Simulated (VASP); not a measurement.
TiTe: relaxation of shape and atoms at fixed volume with PBE

Crystal: TiTe.

```
Ti Te
1.0
     0.00000    2.90910    2.90910
     2.90910    0.00000    2.90910
     5.71824    5.71824    0.09997
Ti Te
2 2
Cartesian
  2.8841 2.8841 2.9341
  5.7432 5.7432 2.9841
  0.0000 0.0000 0.0000
  2.8591 2.8591 0.0500
```

This cell differs from its parent crystal: volume scaled by 1.020.

- Program: VASP 6.6.1
- Task: relaxation of shape and atoms at fixed volume
- Functional: PBE
- Potentials or basis: VASP PAW PBE potentials, release 64 (Ti_sv, Te)
- Cutoff: 500 eV
- k mesh: 10 × 10 × 5
- Occupations: gaussian, width 0.05 eV
- Spin: collinear spin, antiferromagnetic start
- Starting moments: [1.39, -1.39, 0.0, 0.0] μB
- Dipole correction: no
- Further INCAR settings: ALGO = Normal; EDIFF = 1e-07; IBRION = 2; EDIFFG = -0.01; NSW = 60; ISIF = 4

```yaml
Pressure_after_relaxing: -1.2 GPa
Band_gap_on_the_k_mesh: zero (filled and empty bands overlap)
Net_moment: 0.00 μB per cell
Site_moments: Ti +1.27, -1.27; Te +0.00 μB
Valence_electrons_inside_the_program's_atomic_spheres: Ti 10.17; Te 3.49
```

Stress tensor (GPa, compression positive):
```
-1.17  0.07 -0.07
 0.07 -1.17 -0.07
-0.07 -0.07 -1.17
```

Final structure:
```xyz
4
Lattice="0.0000 2.9091 2.9091 2.9091 0.0000 2.9091 5.7182 5.7182 0.1000" Properties=species:S:1:pos:R:3 pbc="T T T"
Ti    2.8841    2.8841    2.9341
Ti    5.7432    5.7432    2.9841
Te    2.9091    2.9091    5.8182
Te    2.8591    2.8591    0.0500
```

Levels at points of the mesh, in eV from the Fermi level:
Spin up:
| k point | band 14 | band 15 | band 16 | band 17 | band 18 | band 19 | band 20 | band 21 | band 22 |
| --- | --- | --- | --- | --- | --- | --- | --- | --- | --- |
| (0.00, 0.00, 0.00) | -1.36 | -1.36 | -1.13 | -0.75 | -0.75 | -0.59 | -0.15 | -0.15 | 1.01 |
| (0.50, 0.00, 0.00) | -3.36 | -3.20 | -2.99 | -1.70 | 0.06 | 0.14 | 0.34 | 0.89 | 0.97 |
Spin down:
| k point | band 14 | band 15 | band 16 | band 17 | band 18 | band 19 | band 20 | band 21 | band 22 |
| --- | --- | --- | --- | --- | --- | --- | --- | --- | --- |
| (0.00, 0.00, 0.00) | -1.36 | -1.36 | -1.13 | -0.75 | -0.75 | -0.59 | -0.15 | -0.15 | 1.01 |
| (0.50, 0.00, 0.00) | -3.36 | -3.20 | -2.99 | -1.70 | 0.06 | 0.15 | 0.34 | 0.89 | 0.97 |

It took 8.9 min on 1 thread of Intel Xeon 8259CL, on a shared host, peak memory 0.38 GiB.

Caveat: the relaxation stopped at its first step, so nothing moved; spin-orbit coupling is left out, which moves the levels of the heavy elements.
